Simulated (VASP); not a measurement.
# AlCu3 (Fm-3m) in VASP: a series of runs

AlCu3 is run at these levels: r2SCAN; tasks: single point.

All numbers are computed with VASP 6.6.1; they aren't measurements. Logs are shortened: lines on timing, memory, paths and dates and some standing lists are left out, and cuts for length are marked.

## 1. The cell of the first run

It takes space group Fm-3m (No. 225, cubic). Conventional cell: a = 5.781 Å, b = 5.781 Å, c = 5.781 Å, α = 90.00°, β = 90.00°, γ = 90.00°. Al (site symmetry m-3m) has 14 Cu at 2.50 to 2.89 Å within 3.3 Å. Cu (site symmetry m-3m) has 8 Cu at 2.50 Å and 6 Al at 2.89 Å within 3.3 Å. Within 3.3 Å of Cu (site symmetry -43m) lie 4 Al at 2.50 Å and 10 Cu at 2.50 to 2.89 Å.

## 2. Single point, r2SCAN

Input file POSCAR:

```
AlCu3
1.0
    0.0000000000      2.8906715101      2.8906715101
    2.8906715101      0.0000000000      2.8906715101
    2.8906715101      2.8906715101      0.0000000000
Al Cu
1 3
Direct
    0.0000000000      0.0000000000      0.0000000000
    0.5000000000      0.5000000000      0.5000000000
    0.2500000000      0.2500000000      0.2500000000
    0.7500000000      0.7500000000      0.7500000000
```

Input file INCAR.step1:

```
SYSTEM = AlCu3
ALGO     = Normal         ! electronic algorithm
EDIFF    = 1E-4           ! SCF threshold, eV
ENCUT    = 520            ! plane-wave cutoff, eV
GGA      = PE             ! functional
ISMEAR   = 0              ! smearing method
LASPH    = .True.         ! aspherical terms in the spheres
LCHARG   = .False.        ! write CHGCAR
LREAL    = .False.        ! projectors in reciprocal space
LWAVE    = .True.         ! write WAVECAR
NBANDS   = 26             ! bands
NELM     = 100            ! most SCF steps
PREC     = Accurate       ! precision mode
SIGMA    = 0.1            ! smearing width, eV
```

Input file INCAR.step2:

```
SYSTEM = AlCu3
ALGO     = Normal         ! electronic algorithm
EDIFF    = 1E-7           ! SCF threshold, eV
ENCUT    = 520            ! plane-wave cutoff, eV
ISIF     = 2              ! what is computed and relaxed
ISMEAR   = 0              ! smearing method
ISTART   = 1            
LASPH    = .True.         ! aspherical terms in the spheres
LCHARG   = .False.        ! write CHGCAR
LMIXTAU  = .True.       
LREAL    = .False.        ! projectors in reciprocal space
LWAVE    = .False.        ! write WAVECAR
METAGGA  = R2SCAN         ! meta-GGA
NBANDS   = 26             ! bands
NELM     = 100            ! most SCF steps
PREC     = Accurate       ! precision mode
SIGMA    = 0.1            ! smearing width, eV
```

Input file KPOINTS:

```
k-points
0
Gamma
  12 12 12
  0 0 0
```

Potentials or basis: VASP PAW PBE potentials, release 64 (Al, Cu).

Started as:

```bash
> cat potpaw_PBE.64/Al/POTCAR potpaw_PBE.64/Cu/POTCAR > POTCAR
> cp INCAR.step1 INCAR
> mpirun -np 1 vasp_std > vasp.out
> cp INCAR.step2 INCAR
> mpirun -np 1 vasp_std > vasp.out
```

OUTCAR:

```text
SYSTEM = AlCu3
   EDIFF = 1E-7
   ENCUT = 520
   ISIF = 2
   ISMEAR = 0
   ISTART = 1
   LASPH = .True.
   LREAL = .False.
   METAGGA = R2SCAN
   NELM = 100
   PREC = Accurate

 ion  position               nearest neighbor table
   1  0.000  0.000  0.000-   3 2.50   4 2.50   4 2.50   4 2.50   4 2.50   3 2.50   3 2.50   3 2.50
                             2 2.89   2 2.89   2 2.89   2 2.89   2 2.89   2 2.89
   2  0.500  0.500  0.500-   3 2.50   4 2.50   3 2.50   3 2.50   3 2.50   4 2.50   4 2.50   4 2.50
                             1 2.89   1 2.89   1 2.89   1 2.89   1 2.89   1 2.89
   3  0.250  0.250  0.250-   1 2.50   2 2.50   1 2.50   1 2.50   1 2.50   2 2.50   2 2.50   2 2.50

   4  0.750  0.750  0.750-   1 2.50   2 2.50   2 2.50   2 2.50   2 2.50   1 2.50   1 2.50   1 2.50

  LATTYP: Found a face centered cubic cell.
 ALAT       =     5.7813430202

  Lattice vectors:

 A1 = (   0.0000000000,   2.8906715101,   2.8906715101)
 A2 = (   2.8906715101,   0.0000000000,   2.8906715101)
 A3 = (   2.8906715101,   2.8906715101,   0.0000000000)

Analysis of symmetry for initial positions (statically):
=====================================================================
 Subroutine PRICEL returns:
 Original cell was already a primitive cell.

 Routine SETGRP: Setting up the symmetry group for a
 face centered cubic supercell.

 Subroutine GETGRP returns: Found 48 space group operations
 (whereof 48 operations were pure point group operations)
 out of a pool of 48 trial point group operations.

The static configuration has the point symmetry O_h .

Analysis of symmetry for dynamics (positions and initial velocities):
=====================================================================
 Subroutine PRICEL returns:
 Original cell was already a primitive cell.

 Routine SETGRP: Setting up the symmetry group for a
 face centered cubic supercell.

 Subroutine GETGRP returns: Found 48 space group operations
 (whereof 48 operations were pure point group operations)
 out of a pool of 48 trial point group operations.

The dynamic configuration has the point symmetry O_h .

 Subroutine INISYM returns: Found 48 space group operations
 (whereof 48 operations are pure point group operations),
 and found     1 'primitive' translations

----------------------------------------------------------------------------------------

                                     Primitive cell

  volume of cell :      48.3088

  direct lattice vectors                    reciprocal lattice vectors
     0.000000000  2.890671510  2.890671510    -0.172970190  0.172970190  0.172970190
     2.890671510  0.000000000  2.890671510     0.172970190 -0.172970190  0.172970190
     2.890671510  2.890671510  0.000000000     0.172970190  0.172970190 -0.172970190

  length of vectors
     4.088026854  4.088026854  4.088026854     0.299593157  0.299593157  0.299593157

  position of ions in fractional coordinates (direct lattice)
     0.000000000  0.000000000  0.000000000
     0.500000000  0.500000000  0.500000000
     0.250000000  0.250000000  0.250000000
     0.750000000  0.750000000  0.750000000

  ion indices of the primitive-cell ions
   primitive index   ion index
                 1           1
                 2           2
                 3           3
                 4           4

----------------------------------------------------------------------------------------

 KPOINTS: k-points

Automatic generation of k-mesh.
 Grid dimensions read from file:
 generate k-points for:   12   12   12

 Generating k-lattice:

  Cartesian coordinates                     Fractional coordinates (reciprocal lattice)
    -0.014414182  0.014414182  0.014414182     0.083333333  0.000000000  0.000000000
     0.014414182 -0.014414182  0.014414182     0.000000000  0.083333333  0.000000000
     0.014414182  0.014414182 -0.014414182     0.000000000  0.000000000  0.083333333

  Length of vectors
     0.024966096  0.024966096  0.024966096

  Shift w.r.t. Gamma in fractional coordinates (k-lattice)
     0.000000000  0.000000000  0.000000000

 Subroutine IBZKPT returns following result:
 ===========================================

 Found     72 irreducible k-points:

 Following reciprocal coordinates:
            Coordinates               Weight
  0.000000  0.000000  0.000000      1.000000
  0.083333  0.000000  0.000000      8.000000
  0.166667  0.000000  0.000000      8.000000
  0.250000  0.000000  0.000000      8.000000
  0.333333  0.000000  0.000000      8.000000
  0.416667  0.000000  0.000000      8.000000
[... 16 lines left out ...]
  0.500000  0.166667  0.000000     24.000000
 -0.416667  0.166667  0.000000     24.000000
 [... further k-points ...]
   k-points           NKPTS =     72   k-points in BZ     NKDIM =     72   number of bands    NBANDS=     26
   number of dos      NEDOS =    301   number of ions     NIONS =      4
   total plane-waves  NPLWV =  27000
   dimension x,y,z NGX =    30 NGY =   30 NGZ =   30
   dimension x,y,z NGXF=    60 NGYF=   60 NGZF=   60
   ions per type =               1   3
   NGX,Y,Z   is equivalent  to a cutoff of  12.20, 12.20, 12.20 a.u.
   NGXF,Y,Z  is equivalent  to a cutoff of  24.40, 24.40, 24.40 a.u.
 SYSTEM =  AlCu3
   PREC   = accura    normal or accurate (medium, high low for compatibility)
   ISTART =      1    job   : 0-new  1-cont  2-samecut
   ICHARG =      0    charge: 1-file 2-atom 10-const
   ISPIN  =      1    spin polarized calculation?
   LNONCOLLINEAR =      F non collinear calculations
   LSORBIT =      F    spin-orbit coupling
   LASPH  =      T    aspherical Exc in radial PAW
   ENCUT  =  520.0 eV  38.22 Ry    6.18 a.u.   7.60  7.60  7.60*2*pi/ulx,y,z
   NELM   =    100;   NELMIN=  2; NELMDL=  0     # of ELM steps
   EDIFF  = 0.1E-06   stopping-criterion for ELM
   LREAL  =      F    real-space projection
   EDIFFG = 0.1E-05   stopping-criterion for IOM
   NSW    =      0    number of steps for IOM
   IBRION =     -1    ionic relax: 0-MD 1-quasi-New 2-CG
   NFREE  =      0    steps in history (QN), initial steepest desc. (CG)
   ISIF   =      2    stress and relaxation
   ISYM   =      2    0-nonsym 1-usesym 2-fastsym
   POTIM  = 0.5000    time-step for ionic-motion
   TEBEG  =    0.0;   TEEND  =   0.0 temperature during run
   PSTRESS=    0.0 pullay stress
   NELECT =      36.0000    total number of electrons
   NUPDOWN=      -1.0000    fix difference up-down
   EMIN   =  10.00;   EMAX   =-10.00  energy-range for DOS
   EFERMI =   0.00;   METHOD = LEGACY
   ISMEAR =     0;   SIGMA  =   0.10  broadening in eV -4-tet -1-fermi 0-gaus
   EFERMI_NEDOS =   21; number of points for ismear=-14 and -15
   IALGO  =     38    algorithm
   IMIX   =      4    mixing-type and parameters
     AMIX     =   0.40;   BMIX     =  1.00
     AMIX_MAG =   1.60;   BMIX_MAG =  1.00
  volume/ion in A,a.u.               =      12.08        81.50
  Fermi-wavevector in a.u.,A,eV,Ry     =   1.484227  2.804782 29.972670  2.202929
  Thomas-Fermi vector in A             =   2.597790
   LORBIT       =      0    0 simple, 1 ext, 2 COOP (PROOUT), +10 PAW based schemes
   METAGGA = R2SCAN    functional components
   LHFCALC =     F    Hartree Fock is set to
   AEXX    =    0.0000 exact exchange contribution
   IVDW    =     0    specifies the selected vdW correction
   LEPSILON=     F    determine dielectric tensor
   LRPA    =     F    only Hartree local field effects (RPA)
 non-spin polarized calculation
 Gauss-broadening in eV      SIGMA  =   0.10
  energy-cutoff  :      520.00
  volume of cell :       48.31
 maximum number of plane-waves:      1319
   NGX = 15   NGY = 15   NGZ = 15

 number of electron      35.9999970 magnetization

 Free energy of the ion-electron system (eV)
  ---------------------------------------------------
  ext. energy  EPLUGINS =         0.00000000
  ---------------------------------------------------
  free energy    TOTEN  =       -39.95598345 eV

  energy without entropy =      -39.95120238  energy(sigma->0) =      -39.95359291

 E-fermi :   8.4592     XC(G=0): -13.3350

 val. band max:        8.4211827945   @ k =   0.3333   0.2500   0.0833
 cond. band min:       8.4618160295   @ k =  -0.1667   0.1667   0.0000
 fundamental gap:      0.0406332350
 Fermi energy:         8.4592119823

 k-point     1 :       0.0000    0.0000    0.0000
  band No.  band energies     occupation
      1      -2.5901      2.00000
      2       3.5987      2.00000
      3       3.5987      2.00000
      4       3.6913      2.00000
      5       3.6914      2.00000
      6       3.6914      2.00000
[... 18 lines left out ...]
     25      15.7533      0.00000
     26      15.7536      0.00000

 k-point     2 :       0.0833    0.0000    0.0000
  band No.  band energies     occupation
      1      -2.4893      2.00000
      2       3.5676      2.00000
      3       3.5676      2.00000
      4       3.6524      2.00000
      5       3.7659      2.00000
      6       3.7660      2.00000
[... 18 lines left out ...]
     25      15.3880      0.00000
     26      15.7439      0.00000

 k-point     3 :       0.1667    0.0000    0.0000
  band No.  band energies     occupation
      1      -2.1891      2.00000
      2       3.5341      2.00000
      3       3.5545      2.00000
      4       3.5545      2.00000
      5       3.9015      2.00000
      6       3.9016      2.00000
[... 18 lines left out ...]
     25      15.1680      0.00000
     26      16.2538      0.00000

 k-point     4 :       0.2500    0.0000    0.0000
  band No.  band energies     occupation
      1      -1.6965      2.00000
      2       3.2724      2.00000
      3       3.5815      2.00000
      4       3.5816      2.00000
      5       4.0512      2.00000
      6       4.0512      2.00000
[... 18 lines left out ...]
     25      15.9518      0.00000
     26      17.2965      0.00000
[... 496 lines left out ...]
      1      -0.4427      2.00000
      2       2.4886      2.00000
      3       3.4812      2.00000
      4       3.8866      2.00000
      5       3.9851      2.00000
      6       4.1849      2.00000
[... 18 lines left out ...]
     25      19.4464      0.00000
     26      20.7621      0.00000

 k-point    23 :       0.5000    0.1667    0.0000
  band No.  band energies     occupation
      1       0.3778      2.00000
      2       1.7271      2.00000
      3       3.4274      2.00000
      4       3.8901      2.00000
      5       3.9854      2.00000
      6       4.2369      2.00000
[... 18 lines left out ...]
     25      19.4385      0.00000
     26      21.0837      0.00000

 k-point    24 :      -0.4167    0.1667    0.0000
  band No.  band energies     occupation
      1       0.6302      2.00000
      2       1.4855      2.00000
      3       3.4489      2.00000
      4       3.8238      2.00000
      5       3.9707      2.00000
      6       4.2650      2.00000
[... 18 lines left out ...]
     25      18.0447      0.00000
     26      19.5252      0.00000

 [... further k-points ...]
[... 5 lines left out ...]
  --------------------------------------------------------------------------------------
  -------------------------------------------------------------------------------------
  Total        0.0728429      0.0728429      0.0728429      0.0000000     -0.0000000      0.0000000
  in kB        2.4158578      2.4158578      2.4158578      0.0000000     -0.0000000      0.0000000
  external PRESSURE =       2.4158578 kB  Pullay stress =       0.0000000 kB

 VOLUME and BASIS-vectors are now :
 -----------------------------------------------------------------------------
  energy-cutoff  :      520.00
  volume of cell :       48.31
      direct lattice vectors                 reciprocal lattice vectors
     0.000000000  2.890671510  2.890671510    -0.172970190  0.172970190  0.172970190
     2.890671510  0.000000000  2.890671510     0.172970190 -0.172970190  0.172970190
     2.890671510  2.890671510  0.000000000     0.172970190  0.172970190 -0.172970190

 POSITION                                       TOTAL-FORCE (eV/Angst)
 -----------------------------------------------------------------------------------
      0.00000      0.00000      0.00000         0.000000     -0.000000      0.000000
      2.89067      2.89067      2.89067         0.000000     -0.000000      0.000000
      1.44534      1.44534      1.44534        -0.000000     -0.000000     -0.000000
      4.33601      4.33601      4.33601         0.000000      0.000000      0.000000
 -----------------------------------------------------------------------------------
    total drift:                                0.000000     -0.000000      0.000000

  FREE ENERGIE OF THE ION-ELECTRON SYSTEM (eV)
  ---------------------------------------------------
  free  energy   TOTEN  =       -39.9559834461 eV

  energy  without entropy=      -39.9512023776  energy(sigma->0) =      -39.95359291
```

It took 4.5 min on 1 thread of AMD EPYC 9R45 (Zen 5), shared host; peak memory 0.19 GiB.

What came out:

| Item | Value |
| --- | --- |
| Free energy | -39.9560 eV |
| Pressure | 0.2 GPa |
| Band gap on the k mesh | zero (bands 18 and 19 overlap by 6.09 eV) |

Caveat: the PAW data sets were made with another functional, which shifts forces and pressure a little.

(Continued in part 2 of 2.)

The gap in the log of VASP goes by the Fermi energy; the results here count the filled bands.